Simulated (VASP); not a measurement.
# ZrSe3 (Fm-3m) in VASP: single point with PBE

Aim: the single point of ZrSe3 with PBE.

Everything below comes from runs of VASP 6.6.1. Logs are shortened: lines on timing, memory, paths and dates and some standing lists are left out, and cuts for length are marked.

## 1. The cell of the first run

It takes space group Fm-3m (No. 225, cubic). The conventional cell has a = 6.847 Å, b = 6.847 Å, c = 6.847 Å, α = 90.00°, β = 90.00°, γ = 90.00°. Zr (site symmetry m-3m) has 14 Se at 2.96 to 3.42 Å within 3.9 Å. Se (site symmetry -43m) has 4 Zr at 2.96 Å and 10 Se at 2.96 to 3.42 Å within 3.9 Å. Se (site symmetry m-3m) has 8 Se at 2.96 Å and 6 Zr at 3.42 Å within 3.9 Å.

The cell was generated, and may not be a known phase.

## 2. Single point, PBE, collinear spin

The input, INCAR:

```
SYSTEM = ZrSe3
ALGO = Normal
EDIFF = 1E-6
ENCUT = 500
GGA = PE
GGA_COMPAT = .FALSE.
ISIF = 2
ISMEAR = 0
ISPIN = 2
LASPH = .TRUE.
LCHARG = .FALSE.
LMAXMIX = 4
LORBIT = 11
LREAL = .FALSE.
LWAVE = .FALSE.
MAGMOM = 1 0 0 0
NBANDS = 27
NELM = 200
PREC = Accurate
SIGMA = 0.1
```

The input, KPOINTS:

```
k-points
0
G
  4 4 4
  0 0 0
```

The input, POSCAR:

```
ZrSe3
1.0
    0.0000000000      3.4234640789      3.4234640789
    3.4234640789      0.0000000000      3.4234640789
    3.4234640789      3.4234640789      0.0000000000
Zr Se
1 3
Direct
    0.5000000000      0.5000000000      0.5000000000
    0.7500000000      0.7500000000      0.7500000000
    0.2500000000      0.2500000000      0.2500000000
    0.0000000000      0.0000000000      0.0000000000
```

Potentials or basis: VASP PAW PBE potentials, release 64 (Zr_sv, Se).

Started as:

```bash
$ cat potpaw_PBE.64/Zr_sv/POTCAR potpaw_PBE.64/Se/POTCAR > POTCAR
$ mpirun -np 1 vasp_std > vasp.out
```

OUTCAR:

```text
SYSTEM = ZrSe3
   EDIFF = 1E-6
   ENCUT = 500
   GGA = PE
   ISIF = 2
   ISMEAR = 0
   ISPIN = 2
   LASPH = .TRUE.
   LORBIT = 11
   LREAL = .FALSE.
   NELM = 200
   PREC = Accurate

 ion  position               nearest neighbor table
   1  0.500  0.500  0.500-   3 2.96   3 2.96   3 2.96   2 2.96   3 2.96   2 2.96   2 2.96   2 2.96

   2  0.750  0.750  0.750-   1 2.96   1 2.96   1 2.96   1 2.96
   3  0.250  0.250  0.250-   1 2.96   1 2.96   1 2.96   1 2.96
   4  0.000  0.000  0.000-

  LATTYP: Found a face centered cubic cell.
 ALAT       =     6.8469281578

  Lattice vectors:

 A1 = (   0.0000000000,   3.4234640789,   3.4234640789)
 A2 = (   3.4234640789,   0.0000000000,   3.4234640789)
 A3 = (   3.4234640789,   3.4234640789,   0.0000000000)

Analysis of symmetry for initial positions (statically):
=====================================================================
 Subroutine PRICEL returns:
 Original cell was already a primitive cell.

 Routine SETGRP: Setting up the symmetry group for a
 face centered cubic supercell.

 Subroutine GETGRP returns: Found 48 space group operations
 (whereof 48 operations were pure point group operations)
 out of a pool of 48 trial point group operations.

The static configuration has the point symmetry O_h .

Analysis of symmetry for dynamics (positions and initial velocities):
=====================================================================
 Subroutine PRICEL returns:
 Original cell was already a primitive cell.

 Routine SETGRP: Setting up the symmetry group for a
 face centered cubic supercell.

 Subroutine GETGRP returns: Found 48 space group operations
 (whereof 48 operations were pure point group operations)
 out of a pool of 48 trial point group operations.

The dynamic configuration has the point symmetry O_h .

Analysis of structural, dynamic, and magnetic symmetry:
=====================================================================
 Subroutine PRICEL returns:
 Original cell was already a primitive cell.

 Routine SETGRP: Setting up the symmetry group for a
 face centered cubic supercell.

 Subroutine GETGRP returns: Found 48 space group operations
 (whereof 48 operations were pure point group operations)
 out of a pool of 48 trial point group operations.

The overall configuration has the point symmetry O_h .

 Subroutine INISYM returns: Found 48 space group operations
[... 108 lines left out ...]
   LORBIT       =     11    0 simple, 1 ext, 2 COOP (PROOUT), +10 PAW based schemes
   GGA     = PE    functional components
   LHFCALC =     F    Hartree Fock is set to
   AEXX    =    0.0000 exact exchange contribution
   IVDW    =     0    specifies the selected vdW correction
   LEPSILON=     F    determine dielectric tensor
   LRPA    =     F    only Hartree local field effects (RPA)
 spin polarized calculation
 Gauss-broadening in eV      SIGMA  =   0.10
  energy-cutoff  :      500.00
  volume of cell :       80.25
 maximum number of plane-waves:      2085
   NGX = 17   NGY = 17   NGZ = 17

 number of electron      30.0000005 magnetization       0.0071813

 Free energy of the ion-electron system (eV)
  ---------------------------------------------------
  ext. energy  EPLUGINS =         0.00000000
  ---------------------------------------------------
  free energy    TOTEN  =       -20.19324972 eV

  energy without entropy =      -20.15913749  energy(sigma->0) =      -20.17619360

 E-fermi :   7.0135     XC(G=0): -10.9193

 val. band max:        6.9966140601   @ k =   0.5000   0.2500   0.0000
 cond. band min:       7.0609480504   @ k =   0.0000   0.0000   0.0000
 fundamental gap:      0.0643339903
 Fermi energy:         7.0134614890

 spin component 1

 k-point     1 :       0.0000    0.0000    0.0000
  band No.  band energies     occupation
      1     -42.6483      1.00000
      2     -20.6132      1.00000
      3     -20.6132      1.00000
      4     -20.6132      1.00000
      5      -8.3701      1.00000
      6      -4.6965      1.00000
[... 229 lines left out ...]
     26      16.8313      0.00000
     27      17.0733      0.00000
 Fermi energy:         7.0134614890

 spin component 2

 k-point     1 :       0.0000    0.0000    0.0000
  band No.  band energies     occupation
      1     -42.6472      1.00000
      2     -20.6119      1.00000
      3     -20.6119      1.00000
      4     -20.6119      1.00000
      5      -8.3689      1.00000
      6      -4.6955      1.00000
[... 229 lines left out ...]
     26      16.8324      0.00000
     27      17.0743      0.00000

------------------------ aborting loop because EDIFF is reached ----------------------------------------

  FORCE on cell =-STRESS in cart. coord.  units (eV):
  Direction    XX          YY          ZZ          XY          YZ          ZX
  --------------------------------------------------------------------------------------
  -------------------------------------------------------------------------------------
  Total        0.2165686      0.2165686      0.2165686      0.0000000      0.0000000      0.0000000
  in kB        4.3239302      4.3239302      4.3239302      0.0000000      0.0000000      0.0000000
  external PRESSURE =       4.3239302 kB  Pullay stress =       0.0000000 kB

 VOLUME and BASIS-vectors are now :
 -----------------------------------------------------------------------------
  energy-cutoff  :      500.00
  volume of cell :       80.25
      direct lattice vectors                 reciprocal lattice vectors
     0.000000000  3.423464079  3.423464079    -0.146050897  0.146050897  0.146050897
     3.423464079  0.000000000  3.423464079     0.146050897 -0.146050897  0.146050897
     3.423464079  3.423464079  0.000000000     0.146050897  0.146050897 -0.146050897

 POSITION                                       TOTAL-FORCE (eV/Angst)
 -----------------------------------------------------------------------------------
      3.42346      3.42346      3.42346         0.000000     -0.000000     -0.000000
      5.13520      5.13520      5.13520        -0.000000     -0.000000     -0.000000
      1.71173      1.71173      1.71173         0.000000      0.000000      0.000000
      0.00000      0.00000      0.00000         0.000000     -0.000000     -0.000000
 -----------------------------------------------------------------------------------
    total drift:                                0.000000      0.000000      0.000000

  FREE ENERGIE OF THE ION-ELECTRON SYSTEM (eV)
  ---------------------------------------------------
  free  energy   TOTEN  =       -20.1932497169 eV

  energy  without entropy=      -20.1591374863  energy(sigma->0) =      -20.17619360

 total charge

# of ion       s       p       d       tot
------------------------------------------
    1        2.132   5.963   1.449   9.543
    2        1.490   2.253   0.058   3.801
    3        1.490   2.253   0.058   3.801
    4        1.532   2.093   0.056   3.681
--------------------------------------------------
tot          6.644  12.562   1.620  20.826

 magnetization (x)

# of ion       s       p       d       tot
------------------------------------------
    1        0.000   0.000   0.001   0.001
    2        0.000   0.001   0.000   0.001
    3        0.000   0.001   0.000   0.001
    4        0.000   0.001   0.000   0.001
--------------------------------------------------
tot          0.000   0.002   0.001   0.004
```

OSZICAR:

```text
N       E                     dE             d eps       ncg     rms          rms(c)
DAV:   1     0.175539799728E+03    0.17554E+03   -0.13481E+04   864   0.978E+02
DAV:   2    -0.912973920482E+01   -0.18467E+03   -0.17628E+03  1068   0.238E+02
DAV:   3    -0.212790755153E+02   -0.12149E+02   -0.11911E+02  1425   0.510E+01
DAV:   4    -0.216762698583E+02   -0.39719E+00   -0.39495E+00  1148   0.734E+00
DAV:   5    -0.216808145518E+02   -0.45447E-02   -0.45439E-02  1139   0.698E-01    0.112E+01
DAV:   6    -0.202264288202E+02    0.14544E+01   -0.17891E+00   915   0.918E+00    0.462E+00
DAV:   7    -0.202072407552E+02    0.19188E-01   -0.32921E-01  1020   0.303E+00    0.309E+00
DAV:   8    -0.201950849837E+02    0.12156E-01   -0.44807E-02  1035   0.139E+00    0.121E+00
DAV:   9    -0.201929224235E+02    0.21626E-02   -0.13767E-02  1018   0.611E-01    0.283E-01
DAV:  10    -0.201931497639E+02   -0.22734E-03   -0.76189E-04   991   0.158E-01    0.134E-01
DAV:  11    -0.201932518783E+02   -0.10211E-03   -0.39815E-04  1079   0.104E-01    0.505E-02
DAV:  12    -0.201932494158E+02    0.24626E-05   -0.34901E-05  1026   0.330E-02    0.130E-02
DAV:  13    -0.201932497169E+02   -0.30111E-06   -0.53043E-06  1005   0.137E-02
   1 F= -.20193250E+02 E0= -.20176194E+02  d E =-.341122E-01  mag=     0.0032
```

Run time: 34 s. Hardware: 1 thread of Intel Xeon (Emerald Rapids), shared host; peak memory 0.24 GiB.

Results:

```
Free energy                                           : -20.1932 eV
Pressure                                              : 0.4 GPa
Band gap on the k mesh                                : zero (filled and empty bands overlap)
Net moment                                            : 0.01 μB per cell
Valence electrons inside the program's atomic spheres : Zr 9.54; Se 3.80, 3.68 (each value once)
```

Caveat: the k points lie up to 0.40 Å⁻¹ apart, too coarse for converged energies and pressures of a metal.

The gap in the log of VASP goes by the Fermi energy; the results here count the filled bands.